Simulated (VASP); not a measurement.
Sc2AlN3:

```
CELL_PARAMETERS angstrom
-2.52357 2.52357 3.75327
2.52357 -2.52357 3.75327
2.52357 2.52357 -3.75327
ATOMIC_POSITIONS crystal
Sc 0.75000 0.25000 0.50000
Sc 0.25000 0.75000 0.50000
Al 0.50000 0.50000 0.00000
N 0.50000 0.00000 0.50000
N 0.00000 0.50000 0.50000
N 0.00000 0.00000 0.00000
```

The cell was generated, and may not be a known phase.

* Program: VASP 6.6.1
* Task: relaxation of cell and atoms
* Functional: PBE
* Potentials or basis: VASP PAW PBE potentials, release 64 (Sc_sv, Al, N)
* Cutoff: 600 eV
* k mesh: 6 × 6 × 6
* Occupations: gaussian, width 0.1 eV
* Spin: no spin polarisation

At the start: pressure 6.8 GPa; volume 15.93 Å³/atom.

How do energy, volume and symmetry change on relaxing?

Over 8 steps the energy falls by 545.1 meV/atom and the volume is 12.58 Å³/atom (-21.0 %); space group I4/mmm (No. 139, to 0.1 Å) before and after.

Step by step:
| step | energy change (eV) | largest force (eV/Å) | pressure (GPa) | volume (Å³) |
| --- | --- | --- | --- | --- |
| 1 | 0.0000 | 0.0000 | 6.83 | 95.61 |
| 2 | -1.0666 | 0.0000 | -21.00 | 103.11 |
| 3 | -1.5745 | 0.0000 | -14.02 | 100.43 |
| 4 | -2.9594 | 0.0000 | -10.26 | 84.59 |
| 5 | -3.2059 | 0.0000 | -5.21 | 78.19 |
| 6 | -3.2121 | 0.0000 | -3.86 | 76.98 |
| 7 | -3.2290 | 0.0000 | 3.95 | 74.33 |
| 8 | -3.2706 | 0.0000 | 0.11 | 75.51 |

Final structure:
```yaml
crystal:
  lattice:
    - [-2.11169, 2.11169, 4.23332]
    - [2.11169, -2.11169, 4.23332]
    - [2.11169, 2.11169, -4.23332]
  atoms:
    - { symbol: Sc, position: [0.75000, 0.25000, 0.50000] }
    - { symbol: Sc, position: [0.25000, 0.75000, 0.50000] }
    - { symbol: Al, position: [0.50000, 0.50000, 0.00000] }
    - { symbol: N, position: [0.50000, 0.00000, 0.50000] }
    - { symbol: N, position: [0.00000, 0.50000, 0.50000] }
    - { symbol: N, position: [0.00000, 0.00000, 0.00000] }
```

Caveat: the volume moved by over 15 % at a fixed basis, so the end points are rough.

Time and hardware: a run of the PBE cell relaxation behind this (6 atoms in its input) took 9.7 min (wall time) on one MPI rank of Intel Xeon Platinum 8488C (Sapphire Rapids). Command: `mpirun -np 1 vasp_std > vasp.out`. The host was shared, so the time is rough.
